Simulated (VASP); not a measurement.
# GaGe (F-43m) in VASP: single point with PBE

Aim: the single point of GaGe with PBE.

Program: VASP 6.6.1. These are calculated values, not measurements. Logs are shortened: lines on timing, memory, paths and dates and some standing lists are left out, and cuts for length are marked.

## Step 1: The cell of the first run

It takes space group F-43m (No. 216, cubic). The conventional cell has a = 5.800 Å, b = 5.800 Å, c = 5.800 Å, α = 90.00°, β = 90.00°, γ = 90.00°. Within 3.3 Å of Ga (site symmetry -43m) lie 4 Ge at 2.51 Å. Within 3.3 Å of Ge (site symmetry -43m) lie 4 Ga at 2.51 Å.

## Step 2: Single point, PBE

The input, INCAR:

```
  PREC = Accurate
  ENCUT = 500
  EDIFF = 1E-6
  ISMEAR = -1
  SIGMA = 0.05
  LREAL = F
  LASPH = T
  NELM = 120
  ALGO = Normal
  ISIF = 2
  LWAVE = F
  LCHARG = F
  GGA = PE
  NBANDS = 20
  GGA_COMPAT = F
```

The input, KPOINTS:

```
Automatic mesh
0
Gamma
  12 12 12
```

The input, POSCAR:

```
GaGe
1.0
    0.0000000000      2.9000000000      2.9000000000
    2.9000000000      0.0000000000      2.9000000000
    2.9000000000      2.9000000000      0.0000000000
Ga Ge
1 1
Direct
    0.0000000000      0.0000000000      0.0000000000
    0.2500000000      0.2500000000      0.2500000000
```

Potentials or basis: VASP PAW PBE potentials, release 64 (Ga_d, Ge_d).

Run with:

```bash
$ cat potpaw_PBE.64/Ga_d/POTCAR potpaw_PBE.64/Ge_d/POTCAR > POTCAR
$ mpirun -np 1 vasp_std > vasp.out
```

OUTCAR:

```text
PREC = Accurate
   ENCUT = 500
   EDIFF = 1E-6
   ISMEAR = -1
   LREAL = F
   LASPH = T
   NELM = 120
   ISIF = 2
   GGA = PE

 ion  position               nearest neighbor table
   1  0.000  0.000  0.000-   2 2.51   2 2.51   2 2.51   2 2.51
   2  0.250  0.250  0.250-   1 2.51   1 2.51   1 2.51   1 2.51

  LATTYP: Found a face centered cubic cell.
 ALAT       =     5.8000000000

  Lattice vectors:

 A1 = (   0.0000000000,   2.9000000000,   2.9000000000)
 A2 = (   2.9000000000,   0.0000000000,   2.9000000000)
 A3 = (   2.9000000000,   2.9000000000,   0.0000000000)

Analysis of symmetry for initial positions (statically):
=====================================================================
 Subroutine PRICEL returns:
 Original cell was already a primitive cell.

 Routine SETGRP: Setting up the symmetry group for a
 face centered cubic supercell.

 Subroutine GETGRP returns: Found 24 space group operations
 (whereof 24 operations were pure point group operations)
 out of a pool of 48 trial point group operations.

The static configuration has the point symmetry T_d .

Analysis of symmetry for dynamics (positions and initial velocities):
=====================================================================
 Subroutine PRICEL returns:
 Original cell was already a primitive cell.

 Routine SETGRP: Setting up the symmetry group for a
 face centered cubic supercell.

 Subroutine GETGRP returns: Found 24 space group operations
 (whereof 24 operations were pure point group operations)
 out of a pool of 48 trial point group operations.

The dynamic configuration has the point symmetry T_d .

 Subroutine INISYM returns: Found 24 space group operations
 (whereof 24 operations are pure point group operations),
 and found     1 'primitive' translations

----------------------------------------------------------------------------------------

                                     Primitive cell

  volume of cell :      48.7780

  direct lattice vectors                    reciprocal lattice vectors
     0.000000000  2.900000000  2.900000000    -0.172413793  0.172413793  0.172413793
     2.900000000  0.000000000  2.900000000     0.172413793 -0.172413793  0.172413793
     2.900000000  2.900000000  0.000000000     0.172413793  0.172413793 -0.172413793

  length of vectors
     4.101219331  4.101219331  4.101219331     0.298629450  0.298629450  0.298629450

  position of ions in fractional coordinates (direct lattice)
     0.000000000  0.000000000  0.000000000
     0.250000000  0.250000000  0.250000000

  ion indices of the primitive-cell ions
   primitive index   ion index
                 1           1
                 2           2

----------------------------------------------------------------------------------------

 KPOINTS: Automatic mesh

Automatic generation of k-mesh.
 Grid dimensions read from file:
 generate k-points for:   12   12   12

 Generating k-lattice:

  Cartesian coordinates                     Fractional coordinates (reciprocal lattice)
    -0.014367816  0.014367816  0.014367816     0.083333333  0.000000000  0.000000000
     0.014367816 -0.014367816  0.014367816     0.000000000  0.083333333  0.000000000
     0.014367816  0.014367816 -0.014367816     0.000000000  0.000000000  0.083333333

  Length of vectors
     0.024885787  0.024885787  0.024885787

  Shift w.r.t. Gamma in fractional coordinates (k-lattice)
     0.000000000  0.000000000  0.000000000

 Subroutine IBZKPT returns following result:
 ===========================================

 Found     72 irreducible k-points:

 Following reciprocal coordinates:
            Coordinates               Weight
  0.000000  0.000000  0.000000      1.000000
  0.083333  0.000000  0.000000      8.000000
  0.166667  0.000000  0.000000      8.000000
  0.250000  0.000000  0.000000      8.000000
  0.333333  0.000000  0.000000      8.000000
  0.416667  0.000000  0.000000      8.000000
[... 16 lines left out ...]
  0.500000  0.166667  0.000000     24.000000
 -0.416667  0.166667  0.000000     24.000000
 [... further k-points ...]
   k-points           NKPTS =     72   k-points in BZ     NKDIM =     72   number of bands    NBANDS=     20
   number of dos      NEDOS =    301   number of ions     NIONS =      2
   total plane-waves  NPLWV =  27000
   dimension x,y,z NGX =    30 NGY =   30 NGZ =   30
   dimension x,y,z NGXF=    60 NGYF=   60 NGZF=   60
   ions per type =               1   1
   NGX,Y,Z   is equivalent  to a cutoff of  12.16, 12.16, 12.16 a.u.
   NGXF,Y,Z  is equivalent  to a cutoff of  24.32, 24.32, 24.32 a.u.
 SYSTEM =  unknown system
   PREC   = accura    normal or accurate (medium, high low for compatibility)
   ISTART =      0    job   : 0-new  1-cont  2-samecut
   ICHARG =      2    charge: 1-file 2-atom 10-const
   ISPIN  =      1    spin polarized calculation?
   LNONCOLLINEAR =      F non collinear calculations
   LSORBIT =      F    spin-orbit coupling
   LASPH  =      T    aspherical Exc in radial PAW
   ENCUT  =  500.0 eV  36.75 Ry    6.06 a.u.   7.48  7.48  7.48*2*pi/ulx,y,z
   NELM   =    120;   NELMIN=  2; NELMDL= -5     # of ELM steps
   EDIFF  = 0.1E-05   stopping-criterion for ELM
   LREAL  =      F    real-space projection
   EDIFFG = 0.1E-04   stopping-criterion for IOM
   NSW    =      0    number of steps for IOM
   IBRION =     -1    ionic relax: 0-MD 1-quasi-New 2-CG
   NFREE  =      0    steps in history (QN), initial steepest desc. (CG)
   ISIF   =      2    stress and relaxation
   ISYM   =      2    0-nonsym 1-usesym 2-fastsym
   POTIM  = 0.5000    time-step for ionic-motion
   TEBEG  =    0.0;   TEEND  =   0.0 temperature during run
   PSTRESS=    0.0 pullay stress
   NELECT =      27.0000    total number of electrons
   NUPDOWN=      -1.0000    fix difference up-down
   EMIN   =  10.00;   EMAX   =-10.00  energy-range for DOS
   EFERMI =   0.00;   METHOD = LEGACY
   ISMEAR =    -1;   SIGMA  =   0.05  broadening in eV -4-tet -1-fermi 0-gaus
   EFERMI_NEDOS =   21; number of points for ismear=-14 and -15
   IALGO  =     38    algorithm
   IMIX   =      4    mixing-type and parameters
     AMIX     =   0.40;   BMIX     =  1.00
     AMIX_MAG =   1.60;   BMIX_MAG =  1.00
  volume/ion in A,a.u.               =      24.39       164.59
  Fermi-wavevector in a.u.,A,eV,Ry     =   1.344172  2.540116 24.582974  1.806798
  Thomas-Fermi vector in A             =   2.472187
   LORBIT       =      0    0 simple, 1 ext, 2 COOP (PROOUT), +10 PAW based schemes
   GGA     = PE    functional components
   LHFCALC =     F    Hartree Fock is set to
   AEXX    =    0.0000 exact exchange contribution
   IVDW    =     0    specifies the selected vdW correction
   LEPSILON=     F    determine dielectric tensor
   LRPA    =     F    only Hartree local field effects (RPA)
 non-spin polarized calculation
  energy-cutoff  :      500.00
  volume of cell :       48.78
 maximum number of plane-waves:      1258
 NGX is ok and might be reduce to    30

 number of electron      26.9999993 magnetization

 Free energy of the ion-electron system (eV)
  ---------------------------------------------------
  ext. energy  EPLUGINS =         0.00000000
  ---------------------------------------------------
  free energy    TOTEN  =        -7.09370059 eV

  energy without entropy =       -7.08255567  energy(sigma->0) =       -7.08812813

 E-fermi :   3.0237     XC(G=0):  -9.5440

 val. band max:        3.0170241952   @ k =  -0.4167   0.1667   0.0833
 cond. band min:       3.0367265586   @ k =   0.3333   0.2500   0.0833
 fundamental gap:      0.0197023634
 Fermi energy:         3.0236617027

 k-point     1 :       0.0000    0.0000    0.0000
  band No.  band energies     occupation
      1     -20.9027      2.00000
      2     -20.9027      2.00000
      3     -20.9027      2.00000
      4     -20.8834      2.00000
      5     -20.8834      2.00000
      6     -11.3010      2.00000
[... 12 lines left out ...]
     19      10.7379      0.00000
     20      13.7954      0.00000

 k-point     2 :       0.0833    0.0000    0.0000
  band No.  band energies     occupation
      1     -20.9026      2.00000
      2     -20.9025      2.00000
      3     -20.9025      2.00000
      4     -20.8834      2.00000
      5     -20.8834      2.00000
      6     -11.3027      2.00000
[... 12 lines left out ...]
     19      11.2111      0.00000
     20      13.1713      0.00000

 k-point     3 :       0.1667    0.0000    0.0000
  band No.  band energies     occupation
      1     -20.9026      2.00000
      2     -20.9020      2.00000
      3     -20.9020      2.00000
      4     -20.8832      2.00000
      5     -20.8832      2.00000
      6     -11.3076      2.00000
[... 12 lines left out ...]
     19      12.1276      0.00000
     20      12.6106      0.00000

 k-point     4 :       0.2500    0.0000    0.0000
  band No.  band energies     occupation
      1     -20.9026      2.00000
      2     -20.9014      2.00000
      3     -20.9014      2.00000
      4     -20.8830      2.00000
      5     -20.8830      2.00000
      6     -11.3142      2.00000
[... 12 lines left out ...]
     19      12.1880      0.00000
     20      12.6028      0.00000

 k-point     5 :       0.3333    0.0000    0.0000
  band No.  band energies     occupation
      1     -20.9026      2.00000
      2     -20.9008      2.00000
      3     -20.9008      2.00000
      4     -20.8828      2.00000
      5     -20.8828      2.00000
      6     -11.3209      2.00000
[... 12 lines left out ...]
     19      12.0992      0.00000
     20      13.2499      0.00000
[... 353 lines left out ...]
      6     -11.3251      2.00000
[... 12 lines left out ...]
     19      12.7793      0.00000
     20      13.9773      0.00000

 k-point    22 :       0.4167    0.1667    0.0000
  band No.  band energies     occupation
      1     -20.9032      2.00000
      2     -20.9001      2.00000
      3     -20.8996      2.00000
      4     -20.8836      2.00000
      5     -20.8818      2.00000
      6     -11.3288      2.00000
[... 12 lines left out ...]
     19      13.5345      0.00000
     20      14.5504      0.00000

 k-point    23 :       0.5000    0.1667    0.0000
  band No.  band energies     occupation
      1     -20.9027      2.00000
      2     -20.9002      2.00000
      3     -20.8994      2.00000
      4     -20.8832      2.00000
      5     -20.8819      2.00000
      6     -11.3306      2.00000
[... 12 lines left out ...]
     19      13.3997      0.00000
     20      15.1318      0.00000

 k-point    24 :      -0.4167    0.1667    0.0000
  band No.  band energies     occupation
      1     -20.9022      2.00000
      2     -20.9004      2.00000
      3     -20.8996      2.00000
      4     -20.8828      2.00000
      5     -20.8822      2.00000
      6     -11.3300      2.00000
[... 12 lines left out ...]
     19      13.0294      0.00000
     20      13.9520      0.00000

 [... further k-points ...]

------------------------ aborting loop because EDIFF is reached ----------------------------------------

  FORCE on cell =-STRESS in cart. coord.  units (eV):
  Direction    XX          YY          ZZ          XY          YZ          ZX
  --------------------------------------------------------------------------------------
  -------------------------------------------------------------------------------------
  Total       -0.0080275     -0.0080275     -0.0080275      0.0000000     -0.0000000     -0.0000000
  in kB       -0.2636743     -0.2636743     -0.2636743      0.0000000     -0.0000000     -0.0000000
  external PRESSURE =      -0.2636743 kB  Pullay stress =       0.0000000 kB

 VOLUME and BASIS-vectors are now :
 -----------------------------------------------------------------------------
  energy-cutoff  :      500.00
  volume of cell :       48.78
      direct lattice vectors                 reciprocal lattice vectors
     0.000000000  2.900000000  2.900000000    -0.172413793  0.172413793  0.172413793
     2.900000000  0.000000000  2.900000000     0.172413793 -0.172413793  0.172413793
     2.900000000  2.900000000  0.000000000     0.172413793  0.172413793 -0.172413793

 POSITION                                       TOTAL-FORCE (eV/Angst)
 -----------------------------------------------------------------------------------
      0.00000      0.00000      0.00000        -0.000000     -0.000000     -0.000000
      1.45000      1.45000      1.45000         0.000000      0.000000      0.000000
 -----------------------------------------------------------------------------------
    total drift:                               -0.000000     -0.000000     -0.000000

  FREE ENERGIE OF THE ION-ELECTRON SYSTEM (eV)
  ---------------------------------------------------
  free  energy   TOTEN  =        -7.0937005871 eV

  energy  without entropy=       -7.0825556725  energy(sigma->0) =       -7.08812813
```

Wall time 57 s (1 thread of Intel Xeon 8481C, shared host); peak memory 0.21 GiB.

Results:

```
Free energy            : -7.0937 eV
Pressure               : 0.0 GPa
Band gap on the k mesh : zero (an odd number of electrons rules out a gap without spin polarisation)
```

Levels at points of the mesh, in eV from the Fermi level:
```
           k point  band 10  band 11  band 12  band 13  band 14  band 15  band 16  band 17  band 18  band 19
(0.00, 0.00, 0.00)   -14.27   -10.49     1.71     1.71     1.71     2.07     4.39     4.39     4.39     7.71
(0.50, 0.00, 0.00)   -14.26    -8.54    -5.33     0.41     0.41     2.08     5.37     5.37     8.22    11.44
(0.50, 0.50, 0.00)   -14.26    -7.49    -5.78    -1.22    -1.22     2.36     2.46    11.03    11.03    12.24
```

Caveat: an odd number of electrons without spin polarisation forces a metal; a magnetic or distorted state may lie lower.
